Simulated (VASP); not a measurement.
# Ga4AsP3 (I-42m) in VASP: further runs

Runs on Ga4AsP3. Level: PBE. Tasks: single point.

All numbers are computed with VASP 6.6.1; they aren't measurements. Logs are shortened: lines on timing, memory, paths and dates and some standing lists are left out, and cuts for length are marked.

## Step 1: The cell of the first run

It takes space group I-42m (No. 121, tetragonal). The conventional cell has a = 5.504 Å, b = 5.504 Å, c = 11.006 Å, α = 90.00°, β = 90.00°, γ = 90.00°. P (site symmetry -4) has 4 Ga at 2.37 Å within 3.1 Å. Within 3.1 Å of P (site symmetry -42m) lie 4 Ga at 2.36 Å. Ga (site symmetry m) has 3 P at 2.36 to 2.37 Å and 1 As at 2.43 Å within 3.1 Å. Within 3.2 Å of As (site symmetry -42m) lie 4 Ga at 2.43 Å.

## Step 2: Single point, PBE

INCAR reads:

```
ALGO = Normal
EDIFF = 1E-6
ENCUT = 520
GGA = PE
ISIF = 2
ISMEAR = -1
LASPH = T
LCHARG = T
LELF = T
LREAL = F
LVHAR = T
LWAVE = F
NBANDS = 46
NELM = 80
PREC = Accurate
SIGMA = 0.02
```

KPOINTS reads:

```
k-points
0
Gamma
  6 6 6
```

POSCAR reads:

```
Ga4AsP3
1.0
   -2.7519796841      2.7519796841      5.5028866002
    2.7519796841     -2.7519796841      5.5028866002
    2.7519796841      2.7519796841     -5.5028866002
P Ga As
3 4 1
Direct
    0.2500000000      0.7500000000      0.5000000000
    0.5000000000      0.5000000000      0.0000000000
    0.7500000000      0.2500000000      0.5000000000
    0.8711420424      0.3830860113      0.0000000000
    0.1288579576      0.1288579576      0.5119439690
    0.3830860113      0.8711420424      0.0000000000
    0.6169139887      0.6169139887      0.4880560310
    0.0000000000      0.0000000000      0.0000000000
```

Potentials or basis: VASP PAW PBE potentials, release 64 (P, Ga_d, As).

Launch:

```
$ cat potpaw_PBE.64/P/POTCAR potpaw_PBE.64/Ga_d/POTCAR potpaw_PBE.64/As/POTCAR > POTCAR
$ mpirun -np 1 vasp_std > vasp.out
```

OUTCAR:

```text
EDIFF = 1E-6
   ENCUT = 520
   GGA = PE
   ISIF = 2
   ISMEAR = -1
   LASPH = T
   LREAL = F
   NELM = 80
   PREC = Accurate

 ion  position               nearest neighbor table
   1  0.250  0.750  0.500-   5 2.37   4 2.37   6 2.37   7 2.37
   2  0.500  0.500  0.000-   7 2.36   6 2.36   4 2.36   5 2.36
   3  0.750  0.250  0.500-   5 2.37   6 2.37   4 2.37   7 2.37
   4  0.871  0.383  0.000-   2 2.36   1 2.37   3 2.37   8 2.43
   5  0.129  0.129  0.512-   2 2.36   1 2.37   3 2.37   8 2.43
   6  0.383  0.871  0.000-   2 2.36   3 2.37   1 2.37   8 2.43
   7  0.617  0.617  0.488-   2 2.36   1 2.37   3 2.37   8 2.43
   8  0.000  0.000  0.000-   4 2.43   6 2.43   7 2.43   5 2.43

  LATTYP: Found a body centered tetragonal cell.
 ALAT       =     5.5039593682
 C/A-ratio  =     1.9996101832

  Lattice vectors:

 A1 = (  -2.7519796841,   2.7519796841,   5.5028866002)
 A2 = (   2.7519796841,  -2.7519796841,   5.5028866002)
 A3 = (   2.7519796841,   2.7519796841,  -5.5028866002)

Analysis of symmetry for initial positions (statically):
=====================================================================
 Subroutine PRICEL returns:
 Original cell was already a primitive cell.

 Routine SETGRP: Setting up the symmetry group for a
 body centered tetragonal supercell.

 Subroutine GETGRP returns: Found  8 space group operations
 (whereof  8 operations were pure point group operations)
 out of a pool of 16 trial point group operations.

The static configuration has the point symmetry D_2d.

Analysis of symmetry for dynamics (positions and initial velocities):
=====================================================================
 Subroutine PRICEL returns:
 Original cell was already a primitive cell.

 Routine SETGRP: Setting up the symmetry group for a
 body centered tetragonal supercell.

 Subroutine GETGRP returns: Found  8 space group operations
 (whereof  8 operations were pure point group operations)
 out of a pool of 16 trial point group operations.

The dynamic configuration has the point symmetry D_2d.

 Subroutine INISYM returns: Found  8 space group operations
 (whereof  8 operations are pure point group operations),
 and found     1 'primitive' translations

----------------------------------------------------------------------------------------

                                     Primitive cell

  volume of cell :     166.7021

  direct lattice vectors                    reciprocal lattice vectors
    -2.751979684  2.751979684  5.502886600     0.000000000  0.181687388  0.090861404
     2.751979684 -2.751979684  5.502886600     0.181687388  0.000000000  0.090861404
     2.751979684  2.751979684 -5.502886600     0.181687388  0.181687388  0.000000000

  length of vectors
     6.740070126  6.740070126  6.740070126     0.203140595  0.203140595  0.256944768

  position of ions in fractional coordinates (direct lattice)
     0.250000000  0.750000000  0.500000000
     0.500000000  0.500000000  0.000000000
     0.750000000  0.250000000  0.500000000
     0.871142042  0.383086011  0.000000000
     0.128857958  0.128857958  0.511943969
     0.383086011  0.871142042  0.000000000
     0.616913989  0.616913989  0.488056031
     0.000000000  0.000000000  0.000000000

  ion indices of the primitive-cell ions
   primitive index   ion index
                 1           1
                 2           2
                 3           3
                 4           4
                 5           5
                 6           6
                 7           7
                 8           8

----------------------------------------------------------------------------------------

 KPOINTS: k-points

Automatic generation of k-mesh.
 Grid dimensions read from file:
 generate k-points for:    6    6    6

 Generating k-lattice:

  Cartesian coordinates                     Fractional coordinates (reciprocal lattice)
     0.000000000  0.030281231  0.015143567     0.166666667  0.000000000  0.000000000
     0.030281231  0.000000000  0.015143567     0.000000000  0.166666667  0.000000000
     0.030281231  0.030281231  0.000000000     0.000000000  0.000000000  0.166666667

  Length of vectors
     0.033856766  0.033856766  0.042824128

  Shift w.r.t. Gamma in fractional coordinates (k-lattice)
     0.000000000  0.000000000  0.000000000

 Subroutine IBZKPT returns following result:
 ===========================================

 Found     30 irreducible k-points:

 Following reciprocal coordinates:
            Coordinates               Weight
  0.000000  0.000000  0.000000      1.000000
  0.166667  0.000000  0.000000      8.000000
  0.333333  0.000000  0.000000      8.000000
  0.500000  0.000000  0.000000      4.000000
  0.166667  0.166667  0.000000      8.000000
  0.333333  0.166667  0.000000     16.000000
[... 16 lines left out ...]
 -0.333333 -0.333333  0.166667      8.000000
 -0.166667 -0.333333  0.166667      8.000000
 [... further k-points ...]
   k-points           NKPTS =     30   k-points in BZ     NKDIM =     30   number of bands    NBANDS=     46
   number of dos      NEDOS =    301   number of ions     NIONS =      8
   total plane-waves  NPLWV = 125000
   dimension x,y,z NGX =    50 NGY =   50 NGZ =   50
   dimension x,y,z NGXF=   100 NGYF=  100 NGZF=  100
   ions per type =               3   4   1
   NGX,Y,Z   is equivalent  to a cutoff of  12.33, 12.33, 12.33 a.u.
   NGXF,Y,Z  is equivalent  to a cutoff of  24.67, 24.67, 24.67 a.u.
 SYSTEM =  unknown system
   PREC   = accura    normal or accurate (medium, high low for compatibility)
   ISTART =      0    job   : 0-new  1-cont  2-samecut
   ICHARG =      2    charge: 1-file 2-atom 10-const
   ISPIN  =      1    spin polarized calculation?
   LNONCOLLINEAR =      F non collinear calculations
   LSORBIT =      F    spin-orbit coupling
   LASPH  =      T    aspherical Exc in radial PAW
   ENCUT  =  520.0 eV  38.22 Ry    6.18 a.u.  12.53 12.53 12.53*2*pi/ulx,y,z
   NELM   =     80;   NELMIN=  2; NELMDL= -5     # of ELM steps
   EDIFF  = 0.1E-05   stopping-criterion for ELM
   LREAL  =      F    real-space projection
[... 7 lines left out ...]
   TEBEG  =    0.0;   TEEND  =   0.0 temperature during run
   PSTRESS=    0.0 pullay stress
   NELECT =      72.0000    total number of electrons
   NUPDOWN=      -1.0000    fix difference up-down
   EMIN   =  10.00;   EMAX   =-10.00  energy-range for DOS
   EFERMI =   0.00;   METHOD = LEGACY
   ISMEAR =    -1;   SIGMA  =   0.02  broadening in eV -4-tet -1-fermi 0-gaus
   EFERMI_NEDOS =   21; number of points for ismear=-14 and -15
   IALGO  =     38    algorithm
   IMIX   =      4    mixing-type and parameters
     AMIX     =   0.40;   BMIX     =  1.00
     AMIX_MAG =   1.60;   BMIX_MAG =  1.00
  volume/ion in A,a.u.               =      20.84       140.62
  Fermi-wavevector in a.u.,A,eV,Ry     =   1.237481  2.338501 20.835419  1.531360
  Thomas-Fermi vector in A             =   2.372047
   LORBIT       =      0    0 simple, 1 ext, 2 COOP (PROOUT), +10 PAW based schemes
   GGA     = PE    functional components
   LHFCALC =     F    Hartree Fock is set to
   AEXX    =    0.0000 exact exchange contribution
   IVDW    =     0    specifies the selected vdW correction
   LEPSILON=     F    determine dielectric tensor
   LRPA    =     F    only Hartree local field effects (RPA)
 non-spin polarized calculation
  energy-cutoff  :      520.00
  volume of cell :      166.70
 maximum number of plane-waves:      4513
   NGX = 25   NGY = 25   NGZ = 25

 number of electron      72.0000011 magnetization

 Free energy of the ion-electron system (eV)
  ---------------------------------------------------
  ext. energy  EPLUGINS =         0.00000000
  ---------------------------------------------------
  free energy    TOTEN  =       -35.57541952 eV

  energy without entropy =      -35.57541952  energy(sigma->0) =      -35.57541952

 E-fermi :   4.8440     XC(G=0):  -9.7672

 val. band max:        4.4513186935   @ k =   0.0000   0.0000   0.0000
 cond. band min:       5.8982828191   @ k =   0.5000   0.5000   0.5000
 fundamental gap:      1.4469641256
 Fermi energy:         4.8439751700

 k-point     1 :       0.0000    0.0000    0.0000
  band No.  band energies     occupation
      1     -10.2842      2.00000
      2     -10.2704      2.00000
      3     -10.2623      2.00000
      4     -10.1688      2.00000
      5     -10.1688      2.00000
      6     -10.1688      2.00000
[... 38 lines left out ...]
     45       9.2621      0.00000
     46       9.2621      0.00000

 k-point     2 :       0.1667    0.0000    0.0000
  band No.  band energies     occupation
      1     -10.2788      2.00000
      2     -10.2688      2.00000
      3     -10.2604      2.00000
      4     -10.1803      2.00000
      5     -10.1653      2.00000
      6     -10.1641      2.00000
[... 38 lines left out ...]
     45       9.0368      0.00000
     46       9.8251      0.00000

 k-point     3 :       0.3333    0.0000    0.0000
  band No.  band energies     occupation
      1     -10.2670      2.00000
      2     -10.2636      2.00000
      3     -10.2529      2.00000
      4     -10.2069      2.00000
      5     -10.1560      2.00000
      6     -10.1532      2.00000
[... 38 lines left out ...]
     45       9.7015      0.00000
     46       9.9620      0.00000

 k-point     4 :       0.5000    0.0000    0.0000
  band No.  band energies     occupation
      1     -10.2611      2.00000
      2     -10.2595      2.00000
      3     -10.2372      2.00000
      4     -10.2317      2.00000
      5     -10.1453      2.00000
      6     -10.1443      2.00000
[... 920 lines left out ...]
     45       9.2375      0.00000
     46       9.6611      0.00000

 k-point    23 :      -0.3333   -0.3333    0.1667
  band No.  band energies     occupation
      1     -10.2764      2.00000
      2     -10.2666      2.00000
      3     -10.2568      2.00000
      4     -10.2105      2.00000
      5     -10.1556      2.00000
      6     -10.1532      2.00000
[... 38 lines left out ...]
     45       9.6234      0.00000
     46      10.2119      0.00000

 k-point    24 :      -0.1667   -0.3333    0.1667
  band No.  band energies     occupation
      1     -10.2768      2.00000
      2     -10.2676      2.00000
      3     -10.2670      2.00000
      4     -10.1947      2.00000
      5     -10.1612      2.00000
      6     -10.1582      2.00000
[... 38 lines left out ...]
     45       8.9988      0.00000
     46       9.6803      0.00000

 [... further k-points ...]
[... 5 lines left out ...]
  --------------------------------------------------------------------------------------
  -------------------------------------------------------------------------------------
  Total        2.6795360      2.6795360      2.6747167      0.0000000      0.0000000      0.0000000
  in kB       25.7530796     25.7530796     25.7067616      0.0000000      0.0000000      0.0000000
  external PRESSURE =      25.7376403 kB  Pullay stress =       0.0000000 kB

 VOLUME and BASIS-vectors are now :
 -----------------------------------------------------------------------------
  energy-cutoff  :      520.00
  volume of cell :      166.70
      direct lattice vectors                 reciprocal lattice vectors
    -2.751979684  2.751979684  5.502886600     0.000000000  0.181687388  0.090861404
     2.751979684 -2.751979684  5.502886600     0.181687388  0.000000000  0.090861404
     2.751979684  2.751979684 -5.502886600     0.181687388  0.181687388  0.000000000

 POSITION                                       TOTAL-FORCE (eV/Angst)
 -----------------------------------------------------------------------------------
      2.75198      0.00000      2.75144        -0.000000     -0.000000      0.000000
      0.00000      0.00000      5.50289        -0.000000     -0.000000      0.000000
      0.00000      2.75198      2.75144        -0.000000     -0.000000      0.000000
     -1.34312      1.34312      6.90187         0.034439     -0.034439      0.036732
      1.40886      1.40886     -1.39899         0.034439      0.034439     -0.036732
      1.34312     -1.34312      6.90187        -0.034439      0.034439      0.036732
      1.34312      1.34312      4.10390        -0.034439     -0.034439     -0.036732
      0.00000      0.00000      0.00000        -0.000000     -0.000000     -0.000000
 -----------------------------------------------------------------------------------
    total drift:                                0.000018      0.000018      0.000009

  FREE ENERGIE OF THE ION-ELECTRON SYSTEM (eV)
  ---------------------------------------------------
  free  energy   TOTEN  =       -35.5754195213 eV

  energy  without entropy=      -35.5754195213  energy(sigma->0) =      -35.57541952
```

It took 5 min on 1 thread of AMD EPYC 9R14 (Zen 4), shared host; peak memory 0.42 GiB.

Results:

```yaml
Free_energy: -35.5754 eV
Pressure: 2.6 GPa
Largest_force: 0.061 eV/Å
Band_gap_on_the_k_mesh: 1.45 eV
```

Forces in eV/Å, atoms in the order of the input:
```
P    0.000  0.000  0.000
P    0.000  0.000  0.000
P    0.000  0.000  0.000
Ga   0.034 -0.034  0.037
Ga   0.034  0.034 -0.037
Ga  -0.034  0.034  0.037
Ga  -0.034 -0.034 -0.037
As   0.000  0.000  0.000
```

A k mesh can miss the band edges.

## Step 3: Single point, PBE

This run uses another cell than the first one, of 21.53 Å³/atom.

INCAR reads:

```
SYSTEM = Ga4AsP3
PREC = Accurate
ENCUT = 520
EDIFF = 1E-6
ISMEAR = -1
SIGMA = 0.02
LREAL = .FALSE.
LASPH = .TRUE.
NELM = 100
ALGO = Normal
ISIF = 2
LWAVE = .FALSE.
LCHARG = .FALSE.
GGA = PE
NBANDS = 46
```

KPOINTS reads:

```
Automatic mesh
0
G
  6 6 6
  0 0 0
```

POSCAR reads:

```
Ga4AsP3
1.0
   -2.7821259493      2.7821259493      5.5626611225
    2.7821259493     -2.7821259493      5.5626611225
    2.7821259493      2.7821259493     -5.5626611225
P Ga As
3 4 1
Direct
    0.2500000000      0.7500000000      0.5000000000
    0.5000000000      0.5000000000      0.0000000000
    0.7500000000      0.2500000000      0.5000000000
    0.8709250017      0.3835661576      0.0000000000
    0.1290749983      0.1290749983      0.5126411560
    0.3835661576      0.8709250017      0.0000000000
    0.6164338424      0.6164338424      0.4873588440
    0.0000000000      0.0000000000      0.0000000000
```

Potentials or basis: VASP PAW PBE potentials, release 64 (P, Ga_d, As).

Launch:

```
$ cat potpaw_PBE.64/P/POTCAR potpaw_PBE.64/Ga_d/POTCAR potpaw_PBE.64/As/POTCAR > POTCAR
$ mpirun -np 1 vasp_std > vasp.out
```

OUTCAR:

```text
SYSTEM = Ga4AsP3
   PREC = Accurate
   ENCUT = 520
   EDIFF = 1E-6
   ISMEAR = -1
   LREAL = .FALSE.
   LASPH = .TRUE.
   NELM = 100
   ISIF = 2
   GGA = PE

 ion  position               nearest neighbor table
   1  0.250  0.750  0.500-   5 2.40   6 2.40   4 2.40   7 2.40
   2  0.500  0.500  0.000-   7 2.38   6 2.38   4 2.38   5 2.38
   3  0.750  0.250  0.500-   5 2.40   4 2.40   6 2.40   7 2.40
   4  0.871  0.384  0.000-   2 2.38   1 2.40   3 2.40   8 2.46
   5  0.129  0.129  0.513-   2 2.38   1 2.40   3 2.40   8 2.46
   6  0.384  0.871  0.000-   2 2.38   3 2.40   1 2.40   8 2.46
   7  0.616  0.616  0.487-   2 2.38   1 2.40   3 2.40   8 2.46
   8  0.000  0.000  0.000-   4 2.46   6 2.46   7 2.46   5 2.46
[... 1389 lines left out ...]
  in kB        0.2056752      0.2056752      0.2352393      0.0000000      0.0000000      0.0000000
  external PRESSURE =       0.2155299 kB  Pullay stress =       0.0000000 kB

 VOLUME and BASIS-vectors are now :
 -----------------------------------------------------------------------------
  energy-cutoff  :      520.00
  volume of cell :      172.22
      direct lattice vectors                 reciprocal lattice vectors
    -2.782125949  2.782125949  5.562661122     0.000000000  0.179718679  0.089885037
     2.782125949 -2.782125949  5.562661122     0.179718679  0.000000000  0.089885037
     2.782125949  2.782125949 -5.562661122     0.179718679  0.179718679  0.000000000

 POSITION                                       TOTAL-FORCE (eV/Angst)
 -----------------------------------------------------------------------------------
      2.78213     -0.00000      2.78133         0.000000     -0.000000      0.000000
      0.00000      0.00000      5.56266         0.000000     -0.000000     -0.000000
     -0.00000      2.78213      2.78133         0.000000     -0.000000      0.000000
     -1.35589      1.35589      6.97831         0.007752     -0.007752      0.006607
      1.42623      1.42623     -1.41565         0.007752      0.007752     -0.006607
      1.35589     -1.35589      6.97831        -0.007752      0.007752      0.006607
      1.35589      1.35589      4.14701        -0.007752     -0.007752     -0.006607
      0.00000      0.00000      0.00000         0.000000     -0.000000      0.000000
 -----------------------------------------------------------------------------------
    total drift:                                0.000007      0.000007      0.000002

  FREE ENERGIE OF THE ION-ELECTRON SYSTEM (eV)
  ---------------------------------------------------
  free  energy   TOTEN  =       -35.6202736937 eV

  energy  without entropy=      -35.6202736937  energy(sigma->0) =      -35.62027369
```

Wall time 5.9 min (1 thread of AMD EPYC 9R14 (Zen 4), shared host); peak memory 0.48 GiB.

What came out:

```
Free energy            : -35.6203 eV
Pressure               : 0.0 GPa
Largest force          : 0.013 eV/Å
Band gap on the k mesh : 1.20 eV
```

Forces on the atoms (eV/Å):
```
P    0.000  0.000  0.000
P    0.000  0.000  0.000
P    0.000  0.000  0.000
Ga   0.008 -0.008  0.007
Ga   0.008  0.008 -0.007
Ga  -0.008  0.008  0.007
Ga  -0.008 -0.008 -0.007
As   0.000  0.000  0.000
```

A k mesh can miss the band edges.
